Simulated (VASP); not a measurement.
# Ta (Im-3m) in VASP: notebook, part 2 of 2

VASP 6.6.1. Earlier steps stand in the parts before.

## Step 3: Single point, PBE

This run uses another cell than the first one, of 19.13 Å³/atom.

INCAR reads:

```
PREC     = Accurate       # precision mode
ENCUT    = 500            # plane-wave cutoff, eV
EDIFF    = 1E-6           # SCF threshold, eV
ISMEAR   = 0              # smearing method
SIGMA    = 0.1            # smearing width, eV
LREAL    = False          # projectors in reciprocal space
LASPH    = True           # aspherical terms in the spheres
NELM     = 120            # most SCF steps
ALGO     = Normal         # electronic algorithm
ISIF     = 2              # what is computed and relaxed
LWAVE    = False          # write WAVECAR
LCHARG   = False          # write CHGCAR
GGA      = PE             # functional
NBANDS   = 12             # bands
GGA_COMPAT= False
```

KPOINTS reads:

```
Automatic mesh
0
Gamma
  18 18 18
```

POSCAR reads:

```
Ta
1.0
   -1.6846926665      1.6846926665      1.6846926665
    1.6846926665     -1.6846926665      1.6846926665
    1.6846926665      1.6846926665     -1.6846926665
Ta
1
Direct
    0.0000000000      0.0000000000      0.0000000000
```

Potentials or basis: VASP PAW PBE potentials, release 64 (Ta_pv).

Command:

```console
cat potpaw_PBE.64/Ta_pv/POTCAR > POTCAR
mpirun -np 1 vasp_std > vasp.out
```

OUTCAR:

```text
PREC = Accurate
   ENCUT = 500
   EDIFF = 1E-6
   ISMEAR = 0
   LREAL = False
   LASPH = True
   NELM = 120
   ISIF = 2
   GGA = PE

 ion  position               nearest neighbor table
   1  0.000  0.000  0.000-

  LATTYP: Found a body centered cubic cell.
 ALAT       =     3.3693853330

  Lattice vectors:

 A1 = (  -1.6846926665,   1.6846926665,   1.6846926665)
 A2 = (   1.6846926665,  -1.6846926665,   1.6846926665)
 A3 = (   1.6846926665,   1.6846926665,  -1.6846926665)

Analysis of symmetry for initial positions (statically):
=====================================================================
 Subroutine PRICEL returns:
 Original cell was already a primitive cell.

 Routine SETGRP: Setting up the symmetry group for a
 body centered cubic supercell.

 Subroutine GETGRP returns: Found 48 space group operations
 (whereof 48 operations were pure point group operations)
 out of a pool of 48 trial point group operations.

The static configuration has the point symmetry O_h .

Analysis of symmetry for dynamics (positions and initial velocities):
=====================================================================
 Subroutine PRICEL returns:
 Original cell was already a primitive cell.

 Routine SETGRP: Setting up the symmetry group for a
 body centered cubic supercell.

 Subroutine GETGRP returns: Found 48 space group operations
 (whereof 48 operations were pure point group operations)
 out of a pool of 48 trial point group operations.

The dynamic configuration has the point symmetry O_h .

 Subroutine INISYM returns: Found 48 space group operations
 (whereof 48 operations are pure point group operations),
 and found     1 'primitive' translations

----------------------------------------------------------------------------------------

                                     Primitive cell
[... 114 lines left out ...]
   GGA     = PE    functional components
   LHFCALC =     F    Hartree Fock is set to
   AEXX    =    0.0000 exact exchange contribution
   IVDW    =     0    specifies the selected vdW correction
   LEPSILON=     F    determine dielectric tensor
   LRPA    =     F    only Hartree local field effects (RPA)
 non-spin polarized calculation
 Gauss-broadening in eV      SIGMA  =   0.10
  energy-cutoff  :      500.00
  volume of cell :       19.13
 maximum number of plane-waves:       498
 NGX is ok and might be reduce to    24

 number of electron      10.9999998 magnetization

 Free energy of the ion-electron system (eV)
  ---------------------------------------------------
  ext. energy  EPLUGINS =         0.00000000
  ---------------------------------------------------
  free energy    TOTEN  =       -11.79460638 eV

  energy without entropy =      -11.78819297  energy(sigma->0) =      -11.79139967

 E-fermi :   5.0140     XC(G=0): -12.3146

 val. band max:        4.9987759042   @ k =   0.3333   0.1111   0.0000
 cond. band min:       5.0380733304   @ k =   0.1111   0.1111   0.0000
 fundamental gap:      0.0392974262
 Fermi energy:         5.0139500496

 k-point     1 :       0.0000    0.0000    0.0000
  band No.  band energies     occupation
      1     -28.3011      2.00000
      2     -28.3011      2.00000
      3     -28.3011      2.00000
      4      -2.6714      2.00000
      5       5.7383      0.00000
      6       5.7383      0.00000
      7       5.7383      0.00000
      8       8.8026      0.00000
      9       8.8026      0.00000
     10      19.7392      0.00000
     11      19.7392      0.00000
     12      19.7392      0.00000
[... 331 lines left out ...]
 k-point    24 :       0.3889    0.1111   -0.0000
  band No.  band energies     occupation
      1     -29.2020      2.00000
      2     -28.6402      2.00000
      3     -28.3477      2.00000
      4       1.2446      2.00000
      5       3.7377      2.00000
      6       5.5145      0.00000
      7       8.5382      0.00000
      8       9.7230      0.00000
      9      12.3384      0.00000
     10      15.6437      0.00000
     11      17.5987      0.00000
     12      19.5014      0.00000

 [... further k-points ...]

------------------------ aborting loop because EDIFF is reached ----------------------------------------

  FORCE on cell =-STRESS in cart. coord.  units (eV):
  Direction    XX          YY          ZZ          XY          YZ          ZX
  --------------------------------------------------------------------------------------
  -------------------------------------------------------------------------------------
  Total       -0.9628163     -0.9628163     -0.9628163     -0.0000000     -0.0000000      0.0000000
  in kB      -80.6551274    -80.6551274    -80.6551274     -0.0000000     -0.0000000      0.0000000
  external PRESSURE =     -80.6551274 kB  Pullay stress =       0.0000000 kB

 VOLUME and BASIS-vectors are now :
 -----------------------------------------------------------------------------
  energy-cutoff  :      500.00
  volume of cell :       19.13
      direct lattice vectors                 reciprocal lattice vectors
    -1.684692666  1.684692666  1.684692666     0.000000000  0.296790038  0.296790038
     1.684692666 -1.684692666  1.684692666     0.296790038  0.000000000  0.296790038
     1.684692666  1.684692666 -1.684692666     0.296790038  0.296790038  0.000000000

 POSITION                                       TOTAL-FORCE (eV/Angst)
 -----------------------------------------------------------------------------------
      0.00000      0.00000      0.00000        -0.000000     -0.000000      0.000000
 -----------------------------------------------------------------------------------
    total drift:                                0.000000      0.000000     -0.000000

  FREE ENERGIE OF THE ION-ELECTRON SYSTEM (eV)
  ---------------------------------------------------
  free  energy   TOTEN  =       -11.7946063779 eV

  energy  without entropy=      -11.7881929708  energy(sigma->0) =      -11.79139967
```

OSZICAR:

```text
N       E                     dE             d eps       ncg     rms          rms(c)
DAV:   1     0.588449143610E+02    0.58845E+02   -0.59699E+03  4696   0.840E+02
DAV:   2    -0.113106634592E+02   -0.70156E+02   -0.68468E+02  5220   0.236E+02
DAV:   3    -0.123042058605E+02   -0.99354E+00   -0.98660E+00  5556   0.270E+01
DAV:   4    -0.123070275480E+02   -0.28217E-02   -0.28214E-02  5252   0.160E+00
DAV:   5    -0.123070389319E+02   -0.11384E-04   -0.11383E-04  5612   0.954E-02    0.121E+01
DAV:   6    -0.119073176142E+02    0.39972E+00   -0.32747E-01  5540   0.615E+00    0.572E+00
DAV:   7    -0.117953778100E+02    0.11194E+00   -0.27988E-01  5400   0.521E+00    0.381E-01
DAV:   8    -0.117946635289E+02    0.71428E-03   -0.87071E-03  5328   0.774E-01    0.172E-01
DAV:   9    -0.117946139714E+02    0.49558E-04   -0.22583E-04  5408   0.156E-01    0.258E-02
DAV:  10    -0.117946060928E+02    0.78786E-05   -0.47014E-06  5264   0.228E-02    0.257E-03
DAV:  11    -0.117946063779E+02   -0.28508E-06   -0.22447E-07  3216   0.526E-03
   1 F= -.11794606E+02 E0= -.11791400E+02  d E =-.641341E-02
```

Run time: 19 s. Hardware: 1 thread of Intel Xeon 8481C, shared host; peak memory 0.17 GiB.

Results:

```
Free energy            : -11.7946 eV
Pressure               : -8.1 GPa
Band gap on the k mesh : zero (an odd number of electrons rules out a gap without spin polarisation)
```

Caveat: the cell stands under tension; spin-orbit coupling is left out, which moves the levels of the heavy elements.

The gap in the log of VASP goes by the Fermi energy; the results here count the filled bands.